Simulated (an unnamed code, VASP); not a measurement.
# Se: VASP beside the unnamed code

```
Se
1.0
     4.36620    0.00000    0.00000
    -2.18310    3.78124    0.00000
     0.00000    0.00000    4.95360
Se
3
Direct
  0.77460 0.77460 0.00000
  0.00000 0.22540 0.66667
  0.22540 0.00000 0.33333
```

Alike in both runs: task relaxation of cell and atoms; functional PBEsol; dispersion D3(BJ); k mesh 7 × 7 × 6; occupations fermi-dirac, width 0.05 eV; no spin polarisation.

```csv
,VASP,unnamed code
version,VASP 6.6.1,unnamed code
potentials or method,"VASP PAW PBE potentials, release 64 (Se)",unnamed-code PAW
plane-wave cutoff (eV),600,420
valence electrons in the cell,18,48
```

The unnamed code gave:

| Item | Value |
| --- | --- |
| gap on the k mesh at the Fermi level, each at its own relaxed structure (eV) | 0.81 |
| relaxed volume (Å³/atom) | 22.39 |
| relaxed cell length with the largest relative difference (Å) | 5.142 |

Q: Estimate VASP's values.

A: gap on the k mesh at the Fermi level, each at its own relaxed structure (eV): 0.81; relaxed volume (Å³/atom): 22.41; relaxed cell length with the largest relative difference (Å): 5.146.

VASP's potentials were made for PBE, not for PBEsol. VASP's potentials hold 18 valence electrons a cell and the unnamed code's 48, so a difference there can come from the potentials and not from the codes.

Noted on VASP's run: the volume moved by over 15 %. Noted on the unnamed code's run: the volume moved by over 15 %; odd divisions of the mesh miss points on the zone boundary, where band edges often lie, so the gap on the mesh can be too wide; the plane-wave basis is chosen anew once the cell has moved, so the energies of steps on either side of that aren't comparable.

Time and hardware:

|  | VASP | unnamed code |
| --- | --- | --- |
| wall time | not given | 47 s |
| run on | 1 core | 2 threads |
| processor | Intel Xeon Platinum 8559C (Emerald Rapids) | Arm Neoverse V1 |
| launch command | `mpirun -np 1 vasp_std > vasp.out` | `dft run input.yaml --threads 2 --pin off --max-ram 5632MiB --backend cpu --events-out ev --progress --plain --runs-dir out` |

Each run was timed once on a host shared with other jobs, which can slow it. The unnamed code's time covers its whole relaxation, of 8 steps. The unnamed code was a development build.
